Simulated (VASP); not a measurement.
# Cu (Fm-3m) in VASP: notebook, part 2 of 2

VASP 6.6.1. The steps go on from the part before.

### 3 Single point, PBEsol

The input, INCAR:

```
SYSTEM = Cu
PREC = Accurate ; ENCUT = 520
EDIFF = 1E-6 ; ISMEAR = 0
SIGMA = 0.1 ; LREAL = Auto
LASPH = .TRUE. ; NELM = 100
ALGO = Fast ; ISIF = 2
LWAVE = .FALSE. ; LCHARG = .TRUE.
GGA = PS ; LELF = .TRUE.
LVHAR = .TRUE. ; NBANDS = 168
```

The input, KPOINTS:

```
regular mesh
0
G
  4 4 4
  0 0 0
```

The input, POSCAR:

```
Cu
1.0
    0.0000000000      5.3451185674      5.3451185674
    5.3451185674      0.0000000000      5.3451185674
    5.3451185674      5.3451185674      0.0000000000
Cu
27
Direct
    0.0000000000      0.0000000000      0.0000000000
    0.0000000000      0.0000000000      0.3333333333
    0.0000000000      0.0000000000      0.6666666667
    0.0000000000      0.3333333333      0.0000000000
    0.0000000000      0.3333333333      0.3333333333
    0.0000000000      0.3333333333      0.6666666667
    0.0000000000      0.6666666667      0.0000000000
    0.0000000000      0.6666666667      0.3333333333
    0.0000000000      0.6666666667      0.6666666667
    0.3333333333      0.0000000000      0.0000000000
    0.3333333333      0.0000000000      0.3333333333
    0.3333333333      0.0000000000      0.6666666667
    0.3333333333      0.3333333333      0.0000000000
    0.3333333333      0.3333333333      0.3333333333
    0.3333333333      0.3333333333      0.6666666667
    0.3333333333      0.6666666667      0.0000000000
    0.3333333333      0.6666666667      0.3333333333
    0.3333333333      0.6666666667      0.6666666667
    0.6666666667      0.0000000000      0.0000000000
    0.6666666667      0.0000000000      0.3333333333
    0.6666666667      0.0000000000      0.6666666667
    0.6666666667      0.3333333333      0.0000000000
    0.6666666667      0.3333333333      0.3333333333
    0.6666666667      0.3333333333      0.6666666667
    0.6666666667      0.6666666667      0.0000000000
    0.6666666667      0.6666666667      0.3333333333
    0.6666666667      0.6666666667      0.6666666667
```

Potentials or basis: VASP PAW PBE potentials, release 64 (Cu).

Started as:

```sh
> cat potpaw_PBE.64/Cu/POTCAR > POTCAR
> mpirun -np 1 vasp_std > vasp.out
```

OUTCAR:

```text
SYSTEM = Cu
   PREC = Accurate
   ENCUT = 520
   EDIFF = 1E-6
   ISMEAR = 0
   LREAL = Auto
   LASPH = .TRUE.
   NELM = 100
   ISIF = 2
   GGA = PS

 ion  position               nearest neighbor table
   1  0.000  0.000  0.000-   2 2.52   3 2.52   4 2.52   6 2.52   7 2.52   8 2.52  10 2.52  12 2.52
                            16 2.52  19 2.52  20 2.52  22 2.52
   2  0.000  0.000  0.333-   1 2.52   4 2.52   5 2.52   8 2.52  10 2.52  11 2.52  17 2.52  20 2.52
                            23 2.52  21 2.52   9 2.52   3 2.52
   3  0.000  0.000  0.667-   1 2.52   6 2.52   7 2.52   9 2.52  12 2.52  18 2.52  19 2.52  21 2.52
                            24 2.52  11 2.52   5 2.52   2 2.52
   4  0.000  0.333  0.000-   1 2.52   2 2.52   5 2.52   6 2.52  10 2.52  13 2.52  15 2.52  22 2.52
                            23 2.52   9 2.52  25 2.52   7 2.52
   5  0.000  0.333  0.333-   2 2.52   4 2.52  11 2.52  13 2.52  14 2.52  23 2.52   3 2.52   7 2.52
                            24 2.52  26 2.52   6 2.52   8 2.52
   6  0.000  0.333  0.667-   1 2.52   3 2.52   4 2.52  12 2.52  15 2.52  22 2.52  24 2.52  14 2.52
                            27 2.52   5 2.52   8 2.52   9 2.52
   7  0.000  0.667  0.000-   1 2.52   3 2.52   8 2.52   9 2.52  16 2.52  18 2.52  19 2.52  25 2.52
                            26 2.52  13 2.52   5 2.52   4 2.52
   8  0.000  0.667  0.333-   1 2.52   2 2.52   7 2.52  16 2.52  17 2.52  20 2.52  26 2.52  14 2.52
                            27 2.52   6 2.52   5 2.52   9 2.52
   9  0.000  0.667  0.667-   3 2.52   7 2.52  18 2.52  21 2.52  25 2.52  27 2.52   4 2.52   2 2.52
[... 43 lines left out ...]
 A1 = (   0.0000000000,   5.3451185674,   5.3451185674)
 A2 = (   5.3451185674,   0.0000000000,   5.3451185674)
 A3 = (   5.3451185674,   5.3451185674,   0.0000000000)

Analysis of symmetry for initial positions (statically):
=====================================================================
 Subroutine PRICEL returns following result:

  LATTYP: Found a face centered cubic cell.
 ALAT       =     3.5634123779

  Lattice vectors:

 A1 = (   0.0000000000,   1.7817061890,   1.7817061890)
 A2 = (   1.7817061890,   0.0000000000,   1.7817061890)
 A3 = (   1.7817061890,   1.7817061890,   0.0000000000)

  27 primitive cells build up your supercell.

 Routine SETGRP: Setting up the symmetry group for a
 face centered cubic supercell.

 Subroutine GETGRP returns: Found 48 space group operations
 (whereof 48 operations were pure point group operations)
 out of a pool of 48 trial point group operations.

The static configuration has the point symmetry O_h .

Analysis of symmetry for dynamics (positions and initial velocities):
=====================================================================
 Subroutine PRICEL returns following result:

  LATTYP: Found a face centered cubic cell.
 ALAT       =     3.5634123779

  Lattice vectors:

 A1 = (   0.0000000000,   1.7817061890,   1.7817061890)
 A2 = (   1.7817061890,   0.0000000000,   1.7817061890)
 A3 = (   1.7817061890,   1.7817061890,   0.0000000000)

  27 primitive cells build up your supercell.

 Routine SETGRP: Setting up the symmetry group for a
 face centered cubic supercell.

 Subroutine GETGRP returns: Found 48 space group operations
 (whereof 48 operations were pure point group operations)
 out of a pool of 48 trial point group operations.

The dynamic configuration has the point symmetry O_h .

 Subroutine INISYM returns: Found 48 space group operations
 (whereof 48 operations are pure point group operations),
[... 58 lines left out ...]
 -0.250000  0.500000  0.250000      6.000000
   k-points           NKPTS =      8   k-points in BZ     NKDIM =      8   number of bands    NBANDS=    168
   number of dos      NEDOS =    301   number of ions     NIONS =     27
   total plane-waves  NPLWV = 175616
   dimension x,y,z NGX =    56 NGY =   56 NGZ =   56
   dimension x,y,z NGXF=   112 NGYF=  112 NGZF=  112
   ions per type =              27
   NGX,Y,Z   is equivalent  to a cutoff of  12.32, 12.32, 12.32 a.u.
   NGXF,Y,Z  is equivalent  to a cutoff of  24.63, 24.63, 24.63 a.u.
 SYSTEM =  Cu
   PREC   = accura    normal or accurate (medium, high low for compatibility)
   ISTART =      0    job   : 0-new  1-cont  2-samecut
   ICHARG =      2    charge: 1-file 2-atom 10-const
   ISPIN  =      1    spin polarized calculation?
   LNONCOLLINEAR =      F non collinear calculations
   LSORBIT =      F    spin-orbit coupling
   LASPH  =      T    aspherical Exc in radial PAW
   ENCUT  =  520.0 eV  38.22 Ry    6.18 a.u.  14.05 14.05 14.05*2*pi/ulx,y,z
   NELM   =    100;   NELMIN=  2; NELMDL= -5     # of ELM steps
   EDIFF  = 0.1E-05   stopping-criterion for ELM
   LREAL  =      T    real-space projection
   EDIFFG = 0.1E-04   stopping-criterion for IOM
   NSW    =      0    number of steps for IOM
   IBRION =     -1    ionic relax: 0-MD 1-quasi-New 2-CG
   NFREE  =      0    steps in history (QN), initial steepest desc. (CG)
   ISIF   =      2    stress and relaxation
   ISYM   =      2    0-nonsym 1-usesym 2-fastsym
   POTIM  = 0.5000    time-step for ionic-motion
   TEBEG  =    0.0;   TEEND  =   0.0 temperature during run
   PSTRESS=    0.0 pullay stress
   NELECT =     297.0000    total number of electrons
   NUPDOWN=      -1.0000    fix difference up-down
   EMIN   =  10.00;   EMAX   =-10.00  energy-range for DOS
   EFERMI =   0.00;   METHOD = LEGACY
   ISMEAR =     0;   SIGMA  =   0.10  broadening in eV -4-tet -1-fermi 0-gaus
   EFERMI_NEDOS =   21; number of points for ismear=-14 and -15
   IALGO  =     68    algorithm
   IMIX   =      4    mixing-type and parameters
     AMIX     =   0.40;   BMIX     =  1.00
     AMIX_MAG =   1.60;   BMIX_MAG =  1.00
  volume/ion in A,a.u.               =      11.31        76.34
  Fermi-wavevector in a.u.,A,eV,Ry     =   1.621908  3.064962 35.791304  2.630587
  Thomas-Fermi vector in A             =   2.715608
   LORBIT       =      0    0 simple, 1 ext, 2 COOP (PROOUT), +10 PAW based schemes
   GGA     = PS    functional components
   LHFCALC =     F    Hartree Fock is set to
   AEXX    =    0.0000 exact exchange contribution
   IVDW    =     0    specifies the selected vdW correction
   LEPSILON=     F    determine dielectric tensor
   LRPA    =     F    only Hartree local field effects (RPA)
 non-spin polarized calculation
 RMM-DIIS sequential band-by-band and
 Gauss-broadening in eV      SIGMA  =   0.10
  energy-cutoff  :      520.00
  volume of cell :      305.42
 maximum number of plane-waves:      8291
   NGX = 29   NGY = 29   NGZ = 29

 number of electron     297.0000012 magnetization

 Free energy of the ion-electron system (eV)
  ---------------------------------------------------
  ext. energy  EPLUGINS =         0.00000000
  ---------------------------------------------------
  free energy    TOTEN  =      -116.27008957 eV

  energy without entropy =     -116.23842273  energy(sigma->0) =     -116.25425615

 E-fermi :   7.8583     XC(G=0): -13.1622

 val. band max:        7.7612424256   @ k =   0.2500   0.2500   0.0000
 cond. band min:       7.8766050061   @ k =   0.5000   0.5000   0.0000
 fundamental gap:      0.1153625806
 Fermi energy:         7.8583181152

 k-point     1 :       0.0000    0.0000    0.0000
  band No.  band energies     occupation
      1      -1.7790      2.00000
      2       1.6753      2.00000
      3       1.6753      2.00000
      4       1.6753      2.00000
      5       1.6753      2.00000
      6       1.6753      2.00000
[... 1293 lines left out ...]
    159      10.0707      0.00000
    160      10.2257      0.00000
 [bands above 160 left out]

------------------------ aborting loop because EDIFF is reached ----------------------------------------

  FORCE on cell =-STRESS in cart. coord.  units (eV):
  Direction    XX          YY          ZZ          XY          YZ          ZX
  --------------------------------------------------------------------------------------
  -------------------------------------------------------------------------------------
  Total        0.9587233      0.9587233      0.9587233      0.0000000     -0.0000000      0.0000000
  in kB        5.0292341      5.0292341      5.0292341      0.0000000     -0.0000000      0.0000000
  external PRESSURE =       5.0292341 kB  Pullay stress =       0.0000000 kB

 VOLUME and BASIS-vectors are now :
 -----------------------------------------------------------------------------
  energy-cutoff  :      520.00
  volume of cell :      305.42
      direct lattice vectors                 reciprocal lattice vectors
     0.000000000  5.345118567  5.345118567    -0.093543294  0.093543294  0.093543294
     5.345118567  0.000000000  5.345118567     0.093543294 -0.093543294  0.093543294
     5.345118567  5.345118567  0.000000000     0.093543294  0.093543294 -0.093543294

 POSITION                                       TOTAL-FORCE (eV/Angst)
 -----------------------------------------------------------------------------------
      0.00000      0.00000      0.00000         0.000000     -0.000000      0.000000
      1.78171      1.78171      0.00000        -0.000000      0.000000     -0.000000
      3.56341      3.56341      0.00000        -0.000000     -0.000000      0.000000
      1.78171      0.00000      1.78171         0.000000     -0.000000     -0.000000
      3.56341      1.78171      1.78171         0.000000      0.000000     -0.000000
      5.34512      3.56341      1.78171        -0.000000     -0.000000      0.000000
[... 19 lines left out ...]
      5.34512      5.34512      7.12682         0.000000     -0.000000      0.000000
      7.12682      7.12682      7.12682        -0.000000      0.000000     -0.000000
 -----------------------------------------------------------------------------------
    total drift:                                0.000000      0.000000      0.000000

  FREE ENERGIE OF THE ION-ELECTRON SYSTEM (eV)
  ---------------------------------------------------
  free  energy   TOTEN  =      -116.2700895675 eV

  energy  without entropy=     -116.2384227328  energy(sigma->0) =     -116.25425615
```

Run time: 29 min. Hardware: 1 thread of Intel Xeon Platinum 8259CL at 2.50GHz (Skylake/Cascade Lake), shared host; peak memory 0.58 GiB.

Results:

```yaml
Free_energy: -116.2701 eV
Pressure: 0.5 GPa
Band_gap_on_the_k_mesh: zero (an odd number of electrons rules out a gap without spin polarisation)
```

Caveat: the PAW data sets were made with another functional, which shifts forces and pressure a little.

The gap in the log of VASP goes by the Fermi energy; the results here count the filled bands.